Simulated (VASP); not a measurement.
Here is a VASP 6.6.1 calculation.

File POSCAR:

```
F
1.0
   12.0000000000      0.0000000000      0.0000000000
    0.0000000000     12.3000000000      0.0000000000
    0.0000000000      0.0000000000     12.6000000000
F
2
Direct
    0.5000000000      0.5000000000      0.4438838973
    0.5000000000      0.5000000000      0.5561161027
```

The input INCAR.step1:

```
SYSTEM = F
ALGO = Normal ; EDIFF = 1E-5
ENCUT = 520 ; GGA = PE
ISIF = 2 ; ISMEAR = -1
LASPH = .True. ; LREAL = .False.
LWAVE = .True. ; NBANDS = 14
NELM = 80 ; PREC = Accurate
SIGMA = 0.01
```

Contents of INCAR.step2:

```
SYSTEM = F
ALGO = Normal ; EDIFF = 1E-6
ENCUT = 520 ; GGA = PE
HFSCREEN = 0.2079 ; ISIF = 2
ISMEAR = -1 ; ISTART = 1
LASPH = .True. ; LCHARG = .True.
LELF = .True. ; LHFCALC = .True.
LREAL = .False. ; LVHAR = .True.
LWAVE = .False. ; NBANDS = 14
NELM = 80 ; PREC = Accurate
PRECFOCK = Normal ; SIGMA = 0.01
```

KPOINTS

```
k-points
0
Gamma
  1 1 1
  0 0 0
```

Potentials or basis: VASP PAW PBE potentials, release 64 (F).

Run with:

```sh
$ cat potpaw_PBE.64/F/POTCAR > POTCAR
$ cp INCAR.step1 INCAR
$ mpirun -np 1 vasp_gam > vasp.out
$ cp INCAR.step2 INCAR
$ mpirun -np 1 vasp_gam > vasp.out
```

Question: Predict the largest force.

Answer: 0.959 eV/Å.

Question: Estimate the gap between the frontier levels.

Answer: 6.89 eV.

Forces on the atoms (eV/Å):
```
F    0.000  0.000  0.959
F    0.000  0.000 -0.959
```

Caveat: the PAW data sets were made with another functional, which shifts forces and pressure a little.

The HSE06 single point behind this (2 atoms in its input) took 5 min (wall time) on one MPI rank of AMD EPYC 7R43 (Zen 3). The host was shared with other jobs, which can slow a run.
